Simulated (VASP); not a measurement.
# Al4N (C2/m) in VASP: relaxation of cell and atoms with PBE

Aim: the relaxation of cell and atoms of Al4N with PBE.

Everything below comes from runs of VASP 6.6.1. Logs are shortened: lines on timing, memory, paths and dates and some standing lists are left out, and cuts for length are marked.

## (1) The cell of the first run

The structure is monoclinic, space group C2/m (No. 12). The conventional cell has a = 7.505 Å, b = 5.459 Å, c = 5.288 Å, α = 90.00°, β = 134.67°, γ = 90.00°. Al (site symmetry m) has 1 N at 1.93 Å within 2.6 Å. Al (site symmetry m) has 1 N at 1.93 Å within 2.6 Å. N (site symmetry 2/m) has 4 Al at 1.93 Å within 2.6 Å.

## (2) Relaxation of cell and atoms, PBE

INCAR reads:

```
ALGO     = Normal         # electronic algorithm
EDIFF    = 1E-7           # SCF threshold, eV
EDIFFG   = -0.01          # ionic threshold
ENCUT    = 600            # plane-wave cutoff, eV
GGA      = PE             # functional
IBRION   = 2              # ionic algorithm
ISIF     = 3              # what is computed and relaxed
ISMEAR   = 0              # smearing method
LASPH    = T              # aspherical terms in the spheres
LCHARG   = F              # write CHGCAR
LREAL    = F              # projectors in reciprocal space
LWAVE    = F              # write WAVECAR
NELM     = 100            # most SCF steps
NSW      = 100            # ionic steps
PREC     = Accurate       # precision mode
SIGMA    = 0.1            # smearing width, eV
```

KPOINTS reads:

```
k-points
0
Gamma
  10 10 10
```

POSCAR reads:

```
Al4N
1.0
    3.7604719457     -2.7296557620      0.0000000000
    3.7604719457      2.7296557620      0.0000000000
   -3.7255195797      0.0000000000      3.7524185937
Al N
4 1
Direct
    0.8174387865      0.8174387865      0.1442009752
    0.1825612135      0.1825612135      0.8557990248
    0.3273933882      0.3273933882      0.5071219109
    0.6726066118      0.6726066118      0.4928780891
    0.5000000000      0.5000000000      0.0000000000
```

Potentials or basis: VASP PAW PBE potentials, release 64 (Al, N).

Started as:

```
$ cat potpaw_PBE.64/Al/POTCAR potpaw_PBE.64/N/POTCAR > POTCAR
$ mpirun -np 1 vasp_std > vasp.out
```

OUTCAR:

```text
EDIFF = 1E-7
   EDIFFG = -0.01
   ENCUT = 600
   GGA = PE
   IBRION = 2
   ISIF = 3
   ISMEAR = 0
   LASPH = T
   LREAL = F
   NELM = 100
   NSW = 100
   PREC = Accurate

 ion  position               nearest neighbor table
   1  0.817  0.817  0.144-   5 1.93   2 2.67   4 2.72   3 2.73   4 2.79   3 2.83   2 2.94   2 2.94
                             3 3.31   3 3.31   4 3.32   4 3.32
   2  0.183  0.183  0.856-   5 1.93   1 2.67   3 2.72   4 2.73   3 2.79   4 2.83   1 2.94   1 2.94
                             4 3.31   4 3.31   3 3.32   3 3.32
   3  0.327  0.327  0.507-   5 1.93   4 2.65   2 2.72   1 2.73   2 2.79   1 2.83   4 2.95   4 2.95
                             1 3.31   1 3.31   2 3.32   2 3.32
   4  0.673  0.673  0.493-   5 1.93   3 2.65   1 2.72   2 2.73   1 2.79   2 2.83   3 2.95   3 2.95
                             2 3.31   2 3.31   1 3.32   1 3.32
   5  0.500  0.500  0.000-   3 1.93   4 1.93   1 1.93   2 1.93

  Warning from LATTYP: Got some problem with cell dimensions!
  Tried to take original basis but could not verify dimensions!
  LATTYP: Found a base centered monoclinic cell.
 ALAT       =     7.5051627485
 B/A-ratio  =     0.7274074803
 C/A-ratio  =     0.7045463474
 COS(beta)  =    -0.7030525382

  Lattice vectors:

 A1 = (  -0.0349523660,   2.7296557620,  -3.7524185937)
 A2 = (  -0.0349523660,  -2.7296557620,  -3.7524185937)
 A3 = (  -3.7255195797,   0.0000000000,   3.7524185937)

Analysis of symmetry for initial positions (statically):
=====================================================================
 Subroutine PRICEL returns:
 Original cell was already a primitive cell.

 Routine SETGRP: Setting up the symmetry group for a
 base centered monoclinic supercell.

 Subroutine GETGRP returns: Found  4 space group operations
 (whereof  4 operations were pure point group operations)
 out of a pool of  4 trial point group operations.

The static configuration has the point symmetry C_2h.

Analysis of symmetry for dynamics (positions and initial velocities):
=====================================================================
 Subroutine PRICEL returns:
 Original cell was already a primitive cell.

 Routine SETGRP: Setting up the symmetry group for a
 base centered monoclinic supercell.

 Subroutine GETGRP returns: Found  4 space group operations
 (whereof  4 operations were pure point group operations)
 out of a pool of  4 trial point group operations.

The dynamic configuration has the point symmetry C_2h.

 Subroutine INISYM returns: Found  4 space group operations
 (whereof  4 operations are pure point group operations),
 and found     1 'primitive' translations

[... 135 lines left out ...]
  volume of cell :       77.04
 maximum number of plane-waves:      2587
 NGX is ok and might be reduce to    40
   NGX = 19   NGY = 19   NGZ = 21

--------------------------------------- Ionic step        1  -------------------------------------------

 number of electron      17.0000000 magnetization

 Free energy of the ion-electron system (eV)
  ---------------------------------------------------
  ext. energy  EPLUGINS =         0.00000000
  ---------------------------------------------------
  free energy    TOTEN  =       -23.22759853 eV

  energy without entropy =      -23.21727893  energy(sigma->0) =      -23.22243873

------------------------ aborting loop because EDIFF is reached ----------------------------------------

  FORCE on cell =-STRESS in cart. coord.  units (eV):
  Direction    XX          YY          ZZ          XY          YZ          ZX
  --------------------------------------------------------------------------------------
  -------------------------------------------------------------------------------------
  Total       -0.2675779      0.3127857     -0.4255454      0.0000000      0.0000000     -0.2060389
  in kB       -5.5650530      6.5052787     -8.8504420      0.0000000      0.0000000     -4.2851724
  external PRESSURE =      -2.6367388 kB  Pullay stress =       0.0000000 kB
[... 98 lines left out ...]
  FREE ENERGIE OF THE ION-ELECTRON SYSTEM (eV)
  ---------------------------------------------------
  free  energy   TOTEN  =       -23.2313109768 eV

  energy  without entropy=      -23.2215261407  energy(sigma->0) =      -23.22641856

[... ionic steps 4 to 8 ...]

--------------------------------------- Ionic step        9  -------------------------------------------

 number of electron      17.0000000 magnetization

------------------------ aborting loop because EDIFF is reached ----------------------------------------
[... 73 lines left out ...]
--------------------------------------- Ionic step       11  -------------------------------------------

 number of electron      17.0000000 magnetization

 Free energy of the ion-electron system (eV)
  ---------------------------------------------------
  ext. energy  EPLUGINS =         0.00000000
  ---------------------------------------------------
  free energy    TOTEN  =       -23.23451392 eV

  energy without entropy =      -23.22532141  energy(sigma->0) =      -23.22991767

 E-fermi :   7.1702     XC(G=0): -10.0560

 val. band max:        7.1656244931   @ k =   0.5000   0.5000   0.0000
 cond. band min:       7.1935984614   @ k =  -0.1000   0.2000   0.2000
 fundamental gap:      0.0279739683
 Fermi energy:         7.1701623333

 k-point     1 :       0.0000    0.0000    0.0000
  band No.  band energies     occupation
      1      -8.7234      2.00000
      2      -1.0777      2.00000
      3       0.9789      2.00000
      4       0.9817      2.00000
      5       3.7488      2.00000
      6       4.8106      2.00000
      7       6.7063      2.00000
      8       6.7071      2.00000
      9       6.7188      2.00000
     10       6.7294      2.00000
     11       7.2197      0.48394
     12       7.3516      0.01029
[... 331 lines left out ...]
 k-point    24 :       0.4000    0.3000   -0.0000
  band No.  band energies     occupation
      1      -8.4347      2.00000
      2      -1.1859      2.00000
      3       0.0070      2.00000
      4       1.2712      2.00000
      5       2.3255      2.00000
      6       3.1875      2.00000
      7       4.6324      2.00000
      8       5.3304      2.00000
      9       6.7802      2.00000
     10       9.0618      0.00000
     11       9.3065      0.00000
     12      11.4806      0.00000

 [... further k-points ...]
[... 5 lines left out ...]
  --------------------------------------------------------------------------------------
  -------------------------------------------------------------------------------------
  Total       -0.0255096     -0.0053919      0.0038886      0.0000000      0.0000000     -0.0040435
  in kB       -0.5286719     -0.1117445      0.0805886      0.0000000      0.0000000     -0.0837984
  external PRESSURE =      -0.1866093 kB  Pullay stress =       0.0000000 kB
[... 20 lines left out ...]
  FREE ENERGIE OF THE ION-ELECTRON SYSTEM (eV)
  ---------------------------------------------------
  free  energy   TOTEN  =       -23.2345139224 eV

  energy  without entropy=      -23.2253214088  energy(sigma->0) =      -23.22991767

 reached required accuracy - stopping structural energy minimisation
```

CONTCAR:

```text
Al4N
   1.00000000000000
     3.7369453683194394   -2.7714021739856878   -0.0163407982974388
     3.7369453683194394    2.7714021739856878   -0.0163407982974388
    -3.7184453553283667    0.0000000000000000    3.7485994197579169
  Al              N
     4     1
Direct
     0.8193637377190928    0.8193637377190928    0.1447870613542933
     0.1806362622809073    0.1806362622809073    0.8552129386457066
     0.3250098730343614    0.3250098730343614    0.5051956469200813
     0.6749901269656385    0.6749901269656385    0.4948043530799187
     0.5000000000000000    0.5000000000000000    0.0000000000000000

  0.00000000E+00  0.00000000E+00  0.00000000E+00
  0.00000000E+00  0.00000000E+00  0.00000000E+00
  0.00000000E+00  0.00000000E+00  0.00000000E+00
  0.00000000E+00  0.00000000E+00  0.00000000E+00
  0.00000000E+00  0.00000000E+00  0.00000000E+00
```

It took 26 min on 1 thread of Intel Xeon Platinum 8488C (Sapphire Rapids), shared host; peak memory 0.48 GiB.

Results:

- Free energy: -23.2345 eV
- Relaxed volume: 15.46 Å³/atom
- Relaxed cell: a = 4.652 Å, b = 4.652 Å, c = 5.280 Å, α = 124.62°, β = 124.62°, γ = 73.12°
- Space group after relaxing (to 0.05 Å): I4/m (No. 87)
- Energy gained by relaxing: 1.4 meV/atom
- Ionic steps: 11
- Pressure after relaxing: 0.0 GPa
- Largest force after relaxing: 0.006 eV/Å

Forces in eV/Å, atoms in the order of the input:
```
Al   0.003  0.000  0.000
Al  -0.003  0.000  0.000
Al  -0.005  0.000  0.002
Al   0.005  0.000 -0.002
N    0.000  0.000  0.000
```

Step by step:
```tsv
step	energy change (eV)	largest force (eV/Å)	pressure (GPa)	volume (Å³)
1	0.0000	0.0959	-0.26	77.04
2	-0.0035	0.0786	0.33	76.75
3	-0.0037	0.0894	0.53	76.66
4	-0.0057	0.0479	0.08	77.03
5	-0.0058	0.0584	0.00	77.10
6	-0.0064	0.0436	-0.01	77.17
7	-0.0065	0.0341	-0.02	77.24
8	-0.0068	0.0204	0.04	77.24
9	-0.0069	0.0158	0.07	77.25
10	-0.0069	0.0096	-0.10	77.36
11	-0.0069	0.0057	-0.02	77.31
```

Final structure:
```
CELL_PARAMETERS angstrom
3.73695 -2.77140 -0.01634
3.73695 2.77140 -0.01634
-3.71845 0.00000 3.74860
ATOMIC_POSITIONS crystal
Al 0.81936 0.81936 0.14479
Al 0.18064 0.18064 0.85521
Al 0.32501 0.32501 0.50520
Al 0.67499 0.67499 0.49480
N 0.50000 0.50000 0.00000
```
